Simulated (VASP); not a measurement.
## GaSb: single point with PBE+D3(BJ)

GaSb, a slab with vacuum:

```
Ga Sb
1.0
     4.35800    0.00000    0.00000
    -2.17900    3.77414    0.00000
     0.00000    0.00000   28.00000
Ga Sb
1 1
Direct
  0.33333 0.66667 0.51620
  0.66667 0.33333 0.48380
```

```yaml
Program: VASP 6.6.1
Task: single point
Functional: PBE
Dispersion: D3(BJ)
Potentials_or_basis: VASP PAW PBE potentials, release 64 (Ga_d, Sb)
Cutoff: 400 eV
k_mesh: 9 × 9 × 1
Occupations: gaussian, width 0.01 eV
Spin: no spin polarisation
Dipole_correction: yes
Further_INCAR_settings: ALGO = Normal; EDIFF = 1e-06; NBANDS = 16; NELMDL = -8
```

* Largest force: 0.648 eV/Å
* Band gap on the k mesh: 0.68 eV (least direct gap 0.98 eV)
* Dispersion energy per atom: -0.140 eV

Forces in eV/Å, atoms in the order of the input:
```
Ga   0.000  0.000 -0.648
Sb   0.000  0.000  0.648
```

Levels at points of the mesh, in eV from the valence-band top:
| k point | band 5 | band 6 | band 7 | band 8 | band 9 | band 10 | band 11 | band 12 | band 13 | band 14 |
| --- | --- | --- | --- | --- | --- | --- | --- | --- | --- | --- |
| (0.00, 0.00, 0.00) | -14.60 | -9.96 | -3.16 | 0.00 | 0.00 | 0.98 | 2.21 | 4.00 | 4.00 | 4.13 |

Run time: 3 min on 1 thread of Intel Xeon 8259CL, on a shared host, peak memory 0.39 GiB.

Caveat: spin-orbit coupling is left out, which moves the levels of the heavy elements.
